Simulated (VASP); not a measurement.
Set up this calculation in VASP 6.6.1, as the native input.

* Task: single point
* Functional: PBEsol
* Potentials or basis: VASP PAW PBE potentials, release 64 (Hf_pv, Si)
* Cutoff: 520 eV
* k mesh: 6 × 10 × 8
* Occupations: gaussian, width 0.1 eV
* Spin: no spin polarisation
* Dipole correction: no
* Further INCAR settings: ALGO = Normal; EDIFF = 1e-06; NBANDS = 38

The structure of HfSi lies in POSCAR:

```
HfSi
1.0
    6.7481708996      0.0000000000      0.0000000000
    0.0000000000      3.7199355857      0.0000000000
    0.0000000000      0.0000000000      5.1551961439
Hf Si
4 4
Direct
    0.1752265214      0.2500000000      0.1261005889
    0.3247734786      0.7500000000      0.6261005889
    0.6752265214      0.2500000000      0.3738994111
    0.8247734786      0.7500000000      0.8738994111
    0.0430202350      0.2500000000      0.6397340021
    0.4569797650      0.7500000000      0.1397340021
    0.5430202350      0.2500000000      0.8602659979
    0.9569797650      0.7500000000      0.3602659979
```

One way to write it, as run:

INCAR

```
ALGO = Normal
EDIFF = 1E-6
ENCUT = 520
GGA = PS
ISIF = 2
ISMEAR = 0
LASPH = T
LCHARG = T
LELF = T
LREAL = F
LVHAR = T
LWAVE = F
NBANDS = 38
NELM = 100
PREC = Accurate
SIGMA = 0.1
```

KPOINTS

```
k-points
0
Gamma
  6 10 8
```

Potentials or basis: VASP PAW PBE potentials, release 64 (Hf_pv, Si).

Command:

```console
$ cat potpaw_PBE.64/Hf_pv/POTCAR potpaw_PBE.64/Si/POTCAR > POTCAR
$ mpirun -np 1 vasp_std > vasp.out
```

It gave:

| Property | Result |
| --- | --- |
| Pressure | 5.3 GPa |
| Largest force | 0.010 eV/Å |
| Band gap on the k mesh | zero (bands 28 and 29 overlap by 0.41 eV) |

Caveat: the cell stands under pressure; the PAW data sets were made with another functional, which shifts forces and pressure a little; spin-orbit coupling is left out, which moves the levels of the heavy elements.

Wall time 3.3 min on 1 thread of Intel(R) Xeon(R) 6975P-C (Granite Rapids), with other jobs on the host, peak memory 0.54 GiB.
